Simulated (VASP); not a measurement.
# Cr (Cmcm) in VASP: single point with PBE

Aim: the single point of Cr with PBE.

Everything below comes from runs of VASP 6.6.1. Logs are shortened: lines on timing, memory, paths and dates and some standing lists are left out, and cuts for length are marked.

**1. The cell of the first run**

The structure is orthorhombic, space group Cmcm (No. 63). The conventional cell has a = 4.031 Å, b = 2.850 Å, c = 4.031 Å, α = 90.00°, β = 90.00°, γ = 90.00°. Within 3.2 Å of Cr (site symmetry m2m) lie 14 Cr at 2.45 to 2.85 Å.

**2. Single point, PBE**

INCAR reads:

```
PREC = Accurate ; ENCUT = 500
EDIFF = 1E-6 ; ISMEAR = -1
SIGMA = 0.1 ; LREAL = F
LASPH = T ; NELM = 120
ALGO = Normal ; ISIF = 2
LWAVE = F ; LCHARG = F
GGA = PE ; NBANDS = 19
GGA_COMPAT = F
```

KPOINTS reads:

```
regular mesh
0
Gamma
  8 8 4
```

POSCAR reads:

```
Cr
1.0
   -1.4250000000      1.4250000000      1.4250000000
    1.4250000000     -1.4250000000      1.4250000000
    2.8500000000      2.8500000000     -2.8500000000
Cr
2
Direct
   -0.0061403509     -0.0061403509     -0.2500000000
    0.0061403509      0.0061403509      0.2500000000
```

Potentials or basis: VASP PAW PBE potentials, release 64 (Cr_pv).

Run with:

```console
$ cat potpaw_PBE.64/Cr_pv/POTCAR > POTCAR
$ mpirun -np 1 vasp_std > vasp.out
```

OUTCAR:

```text
PREC = Accurate
   ENCUT = 500
   EDIFF = 1E-6
   ISMEAR = -1
   LREAL = F
   LASPH = T
   NELM = 120
   ISIF = 2
   GGA = PE

 ion  position               nearest neighbor table
   1  0.994  0.994  0.750-   2 2.45   2 2.45   2 2.49   2 2.49   2 2.85   2 2.85   2 2.85   2 2.85

   2  0.006  0.006  0.250-   1 2.45   1 2.45   1 2.49   1 2.49   1 2.85   1 2.85   1 2.85   1 2.85

  LATTYP: Found a base centered orthorhombic cell.
 ALAT       =     2.8500000000
 B/A-ratio  =     1.4142135624
 C/A-ratio  =     1.4142135624

  Lattice vectors:

 A1 = (  -1.4250000000,   1.4250000000,   1.4250000000)
 A2 = (   1.4250000000,  -1.4250000000,   1.4250000000)
 A3 = (   2.8500000000,   2.8500000000,   0.0000000000)

Analysis of symmetry for initial positions (statically):
=====================================================================
 Subroutine PRICEL returns:
 Original cell was already a primitive cell.

 Routine SETGRP: Setting up the symmetry group for a
 base centered orthorhombic supercell.

 Subroutine GETGRP returns: Found  8 space group operations
 (whereof  4 operations were pure point group operations)
 out of a pool of  8 trial point group operations.

The static configuration has the point symmetry C_2h.
 The point group associated with its full space group is D_2h.

Analysis of symmetry for dynamics (positions and initial velocities):
=====================================================================
 Subroutine PRICEL returns:
 Original cell was already a primitive cell.

 Routine SETGRP: Setting up the symmetry group for a
 base centered orthorhombic supercell.

 Subroutine GETGRP returns: Found  8 space group operations
 (whereof  4 operations were pure point group operations)
 out of a pool of  8 trial point group operations.

The dynamic configuration has the point symmetry C_2h.
 The point group associated with its full space group is D_2h.

 Subroutine INISYM returns: Found  8 space group operations
 (whereof  4 operations are pure point group operations),
 and found     1 'primitive' translations

----------------------------------------------------------------------------------------

                                     Primitive cell

  volume of cell :      23.1491

  direct lattice vectors                    reciprocal lattice vectors
    -1.425000000  1.425000000  1.425000000     0.000000000  0.350877193  0.350877193
     1.425000000 -1.425000000  1.425000000     0.350877193  0.000000000  0.350877193
     2.850000000  2.850000000 -2.850000000     0.175438596  0.175438596  0.000000000

  length of vectors
     2.468172401  2.468172401  4.936344802     0.496215285  0.496215285  0.248107643

  position of ions in fractional coordinates (direct lattice)
     0.993859649  0.993859649  0.750000000
     0.006140351  0.006140351  0.250000000

  ion indices of the primitive-cell ions
   primitive index   ion index
                 1           1
                 2           2

----------------------------------------------------------------------------------------

 KPOINTS: regular mesh

Automatic generation of k-mesh.
 Grid dimensions read from file:
 generate k-points for:    8    8    4

 Generating k-lattice:

  Cartesian coordinates                     Fractional coordinates (reciprocal lattice)
     0.000000000  0.043859649  0.043859649     0.125000000  0.000000000  0.000000000
     0.043859649  0.000000000  0.043859649     0.000000000  0.125000000  0.000000000
     0.043859649  0.043859649  0.000000000     0.000000000  0.000000000  0.250000000

  Length of vectors
     0.062026911  0.062026911  0.062026911

  Shift w.r.t. Gamma in fractional coordinates (k-lattice)
     0.000000000  0.000000000  0.000000000

 Subroutine IBZKPT returns following result:
 ===========================================

 Found     55 irreducible k-points:

 Following reciprocal coordinates:
            Coordinates               Weight
  0.000000  0.000000  0.000000      1.000000
  0.125000  0.000000  0.000000      8.000000
  0.250000  0.000000  0.000000      8.000000
  0.375000  0.000000  0.000000      8.000000
  0.500000  0.000000  0.000000      2.000000
  0.125000  0.125000  0.000000      4.000000
[... 16 lines left out ...]
  0.125000  0.000000  0.250000      8.000000
  0.250000  0.000000  0.250000      4.000000
 [... further k-points ...]
   k-points           NKPTS =     55   k-points in BZ     NKDIM =     55   number of bands    NBANDS=     19
   number of dos      NEDOS =    301   number of ions     NIONS =      2
   total plane-waves  NPLWV =  11664
   dimension x,y,z NGX =    18 NGY =   18 NGZ =   36
   dimension x,y,z NGXF=    36 NGYF=   36 NGZF=   72
   ions per type =               2
   NGX,Y,Z   is equivalent  to a cutoff of  12.12, 12.12, 12.12 a.u.
   NGXF,Y,Z  is equivalent  to a cutoff of  24.25, 24.25, 24.25 a.u.
 SYSTEM =  unknown system
   PREC   = accura    normal or accurate (medium, high low for compatibility)
   ISTART =      0    job   : 0-new  1-cont  2-samecut
   ICHARG =      2    charge: 1-file 2-atom 10-const
   ISPIN  =      1    spin polarized calculation?
   LNONCOLLINEAR =      F non collinear calculations
   LSORBIT =      F    spin-orbit coupling
   LASPH  =      T    aspherical Exc in radial PAW
   ENCUT  =  500.0 eV  36.75 Ry    6.06 a.u.   4.50  4.50  9.00*2*pi/ulx,y,z
   NELM   =    120;   NELMIN=  2; NELMDL= -5     # of ELM steps
   EDIFF  = 0.1E-05   stopping-criterion for ELM
   LREAL  =      F    real-space projection
   EDIFFG = 0.1E-04   stopping-criterion for IOM
   NSW    =      0    number of steps for IOM
   IBRION =     -1    ionic relax: 0-MD 1-quasi-New 2-CG
   NFREE  =      0    steps in history (QN), initial steepest desc. (CG)
   ISIF   =      2    stress and relaxation
   ISYM   =      2    0-nonsym 1-usesym 2-fastsym
   POTIM  = 0.5000    time-step for ionic-motion
   TEBEG  =    0.0;   TEEND  =   0.0 temperature during run
   PSTRESS=    0.0 pullay stress
   NELECT =      24.0000    total number of electrons
   NUPDOWN=      -1.0000    fix difference up-down
   EMIN   =  10.00;   EMAX   =-10.00  energy-range for DOS
   EFERMI =   0.00;   METHOD = LEGACY
   ISMEAR =    -1;   SIGMA  =   0.10  broadening in eV -4-tet -1-fermi 0-gaus
   EFERMI_NEDOS =   21; number of points for ismear=-14 and -15
   IALGO  =     38    algorithm
   IMIX   =      4    mixing-type and parameters
     AMIX     =   0.40;   BMIX     =  1.00
     AMIX_MAG =   1.60;   BMIX_MAG =  1.00
  volume/ion in A,a.u.               =      11.57        78.11
  Fermi-wavevector in a.u.,A,eV,Ry     =   1.656916  3.131116 37.353017  2.745369
  Thomas-Fermi vector in A             =   2.744758
   LORBIT       =      0    0 simple, 1 ext, 2 COOP (PROOUT), +10 PAW based schemes
   GGA     = PE    functional components
   LHFCALC =     F    Hartree Fock is set to
   AEXX    =    0.0000 exact exchange contribution
   IVDW    =     0    specifies the selected vdW correction
   LEPSILON=     F    determine dielectric tensor
   LRPA    =     F    only Hartree local field effects (RPA)
 non-spin polarized calculation
  energy-cutoff  :      500.00
  volume of cell :       23.15
 maximum number of plane-waves:       609
   NGX =  9   NGY =  9   NGZ = 17

 number of electron      23.9999993 magnetization

 Free energy of the ion-electron system (eV)
  ---------------------------------------------------
  ext. energy  EPLUGINS =         0.00000000
  ---------------------------------------------------
  free energy    TOTEN  =       -19.03953498 eV

  energy without entropy =      -18.99801542  energy(sigma->0) =      -19.01877520

 E-fermi :  10.8021     XC(G=0): -13.6645

 val. band max:       10.6164093092   @ k =   0.0000   0.0000   0.2500
 cond. band min:      10.9312499384   @ k =  -0.2500   0.2500   0.2500
 fundamental gap:      0.3148406292
 Fermi energy:        10.8021227308

 k-point     1 :       0.0000    0.0000    0.0000
  band No.  band energies     occupation
      1     -32.7180      2.00000
      2     -32.0952      2.00000
      3     -31.8153      2.00000
      4     -31.8098      2.00000
      5     -31.8096      2.00000
      6     -31.8072      2.00000
[... 11 lines left out ...]
     18      13.7434      0.00000
     19      18.0126      0.00000

 k-point     2 :       0.1250    0.0000    0.0000
  band No.  band energies     occupation
      1     -32.6460      2.00000
      2     -32.1261      2.00000
      3     -31.9471      2.00000
      4     -31.8614      2.00000
      5     -31.8508      2.00000
      6     -31.8097      2.00000
[... 11 lines left out ...]
     18      14.7538      0.00000
     19      18.0125      0.00000

 k-point     3 :       0.2500    0.0000    0.0000
  band No.  band energies     occupation
      1     -32.5500      2.00000
      2     -32.2747      2.00000
      3     -32.1843      2.00000
      4     -31.9526      2.00000
      5     -31.9026      2.00000
      6     -31.8117      2.00000
[... 11 lines left out ...]
     18      15.4161      0.00000
     19      18.0136      0.00000

 k-point     4 :       0.3750    0.0000    0.0000
  band No.  band energies     occupation
      1     -32.6459      2.00000
      2     -32.5896      2.00000
      3     -32.1266      2.00000
      4     -32.0530      2.00000
      5     -31.8610      2.00000
      6     -31.8137      2.00000
[... 407 lines left out ...]
     18      13.0778      0.00000
     19      18.0132      0.00000

 k-point    23 :       0.1250    0.0000    0.2500
  band No.  band energies     occupation
      1     -32.4554      2.00000
      2     -32.1716      2.00000
      3     -32.0253      2.00000
      4     -31.9018      2.00000
      5     -31.8569      2.00000
      6     -31.8422      2.00000
[... 11 lines left out ...]
     18      13.0439      0.00000
     19      18.0142      0.00000

 k-point    24 :       0.2500    0.0000    0.2500
  band No.  band energies     occupation
      1     -32.4553      2.00000
      2     -32.4553      2.00000
      3     -32.0269      2.00000
      4     -32.0269      2.00000
      5     -31.8564      2.00000
      6     -31.8564      2.00000
[... 11 lines left out ...]
     18      13.0436      0.00000
     19      18.0140      0.00000

 [... further k-points ...]

------------------------ aborting loop because EDIFF is reached ----------------------------------------

  FORCE on cell =-STRESS in cart. coord.  units (eV):
  Direction    XX          YY          ZZ          XY          YZ          ZX
  --------------------------------------------------------------------------------------
  -------------------------------------------------------------------------------------
  Total       -0.0710411     -0.0710411     -0.0677490     -0.0014191      0.0000000      0.0000000
  in kB       -4.9168389     -4.9168389     -4.6889861     -0.0982186      0.0000000      0.0000000
  external PRESSURE =      -4.8408879 kB  Pullay stress =       0.0000000 kB

 VOLUME and BASIS-vectors are now :
 -----------------------------------------------------------------------------
  energy-cutoff  :      500.00
  volume of cell :       23.15
      direct lattice vectors                 reciprocal lattice vectors
    -1.425000000  1.425000000  1.425000000     0.000000000  0.350877193  0.350877193
     1.425000000 -1.425000000  1.425000000     0.350877193  0.000000000  0.350877193
     2.850000000  2.850000000 -2.850000000     0.175438596  0.175438596  0.000000000

 POSITION                                       TOTAL-FORCE (eV/Angst)
 -----------------------------------------------------------------------------------
      2.13750      2.13750      0.69500         0.000000      0.000000      0.085088
      0.71250      0.71250     -0.69500        -0.000000     -0.000000     -0.085088
 -----------------------------------------------------------------------------------
    total drift:                                0.000000      0.000000     -0.000000

  FREE ENERGIE OF THE ION-ELECTRON SYSTEM (eV)
  ---------------------------------------------------
  free  energy   TOTEN  =       -19.0395349804 eV

  energy  without entropy=      -18.9980154239  energy(sigma->0) =      -19.01877520
```

Run time: 18 s. Hardware: 1 thread of Intel Xeon Platinum 8488C (Sapphire Rapids), shared host; peak memory 0.14 GiB.

Results:

- Free energy: -19.0395 eV
- Pressure: -0.5 GPa
- Largest force: 0.085 eV/Å
- Band gap on the k mesh: zero (band 12 reaches 12.06 eV, above the bottom of band 13 at 10.46 eV)

Forces in eV/Å, atoms in the order of the input:
```
Cr   0.000  0.000  0.085
Cr   0.000  0.000 -0.085
```

Caveat: the k points lie up to 0.39 Å⁻¹ apart; the run has no spin polarisation. Spin polarisation is off, so any magnetic state and its effect on volume and gap are missing.
